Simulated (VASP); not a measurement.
Wanted: the native input for a VASP 6.6.1 run.

- Task: single point
- Functional: PBE
- Potentials or basis: VASP PAW PBE potentials, release 64 (Pd)
- Cutoff: 500 eV
- k mesh: 23 × 23 × 23
- Occupations: fermi-dirac, width 0.1 eV
- Spin: no spin polarisation
- Dipole correction: no
- Further INCAR settings: ALGO = Normal; EDIFF = 1e-06; NBANDS = 11

The structure of Pd lies in POSCAR:

```
Pd
1.0
   -1.6109089964      1.6109089964      1.6109089964
    1.6109089964     -1.6109089964      1.6109089964
    1.6109089964      1.6109089964     -1.6109089964
Pd
1
Direct
    0.0000000000      0.0000000000      0.0000000000
```

This isn't the form of Pd at room conditions, which is fcc.

One way to write it, as run:

INCAR

```
  PREC = Accurate
  ENCUT = 500
  EDIFF = 1E-6
  ISMEAR = -1
  SIGMA = 0.1
  LREAL = False
  LASPH = True
  NELM = 120
  ALGO = Normal
  ISIF = 2
  LWAVE = False
  LCHARG = False
  GGA = PE
  NBANDS = 11
  GGA_COMPAT = False
```

KPOINTS

```
regular mesh
0
Gamma
  23 23 23
```

Potentials or basis: VASP PAW PBE potentials, release 64 (Pd).

The run is started by

```sh
$ cat potpaw_PBE.64/Pd/POTCAR > POTCAR
$ mpirun -np 1 vasp_std > vasp.out
```

It gave:

```yaml
Pressure: -10.3 GPa
Band_gap_on_the_k_mesh: zero (bands 5 and 6 overlap by 1.34 eV)
```

Caveat: the cell stands under tension.

Wall time 41 s on 1 thread of Intel Xeon 8481C, with other jobs on the host, peak memory 0.17 GiB.
